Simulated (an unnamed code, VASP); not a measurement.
## MoS2: VASP beside the unnamed code

File INCAR:

```
ALGO     = Normal         # electronic algorithm
EDIFF    = 1E-7           # SCF threshold, eV
ENCUT    = 520            # plane-wave cutoff, eV
GGA      = PE             # functional
ISIF     = 2              # what is computed and relaxed
ISMEAR   = 0              # smearing method
IVDW     = 12             # dispersion correction
LASPH    = True           # aspherical terms in the spheres
LCHARG   = True           # write CHGCAR
LELF     = True           # ELF
LREAL    = False          # projectors in reciprocal space
LVHAR    = True         
LWAVE    = False          # write WAVECAR
NBANDS   = 20             # bands
NELM     = 80             # most SCF steps
PREC     = Accurate       # precision mode
SIGMA    = 0.05           # smearing width, eV
```

KPOINTS

```
k-points
0
Gamma
  12 12 12
```

The input POSCAR:

```
MoS2
1.0
    1.5764743789      0.9101779070      5.9965349857
   -1.5764743789      0.9101779070      5.9965349857
    0.0000000000     -1.8203558141      5.9965349857
Mo S
1 2
Direct
   -0.0366190023     -0.0366190023      0.0732898192
    0.8084934413      0.8084934413      0.6436904958
    0.6344352784      0.6344352784      0.4703002505
```

Input for the unnamed code:

```yaml
crystal:
  lattice:
    - [1.5764743789, 0.910177907, 5.9965349857]
    - [-1.5764743789, 0.910177907, 5.9965349857]
    - [0.0, -1.8203558141, 5.9965349857]
  atoms:
    - { symbol: Mo, position: [-0.0366190023, -0.0366190023, 0.0732898192] }
    - { symbol: S, position: [0.8084934413, 0.8084934413, 0.6436904958] }
    - { symbol: S, position: [0.6344352784, 0.6344352784, 0.4703002505] }
basis:
  ecutwfc: 420
kpoints:
  mp_grid: { grid: [12, 12, 12] }
hamiltonian:
  xc: pbe
  dispersion: d3bj
scf:
  occupations: { method: gaussian, width: 0.05 }
output:
  forces: true
  stress: true
  eigenvalues: true
```

Change from the starting cell: mode 6 (380.0 1/cm) frozen in, largest displacement +0.300 Å.

Alike in both runs: task single point; functional PBE; dispersion D3(BJ); k mesh 12 × 12 × 12; occupations gaussian, width 0.05 eV; no spin polarisation.

|  | VASP | unnamed code |
| --- | --- | --- |
| version | VASP 6.6.1 | unnamed code |
| potentials or method | VASP PAW PBE potentials, release 64 (Mo_sv, S) | scalar-relativistic, plane waves, PAW |
| plane-wave cutoff (eV) | 520 | 420 |
| valence electrons in the cell | 26 | 26 |

|  | VASP | unnamed code | unnamed code less VASP |
| --- | --- | --- | --- |
| gap on the k mesh at the Fermi level (eV) | none | none | - |
| pressure (GPa) | 19.5 | 19.8 | +0.33 |
| traceless stress, the component that is largest in VASP (GPa) | -19.34 | -19.63 | -0.288 |
| rms of the force components (eV/Å) | 4.131 | 4.167 | +0.0365 |

Atom by atom the forces differ by 0.038 eV/Å (rms over components). A gap of «none» marks a metal or a gap that the smearing closes.

Run times:

|  | VASP | unnamed code |
| --- | --- | --- |
| wall time | not given | 44 s |
| run on | 1 core | 2 threads |
| processor | AMD EPYC 9R45 (Zen 5) | Intel Xeon at 2.5 GHz (Skylake/Cascade Lake) |
| launch command | `mpirun -np 1 vasp_std > vasp.out` | `dft run input.yaml --threads 2 --pin off --max-ram 5120MiB --backend cpu --events-out ev --progress --plain --runs-dir out` |

Each time is that of a single run on a host shared with other jobs, which can slow it. A run may also have computed things that aren't shown. The unnamed code was a development build.
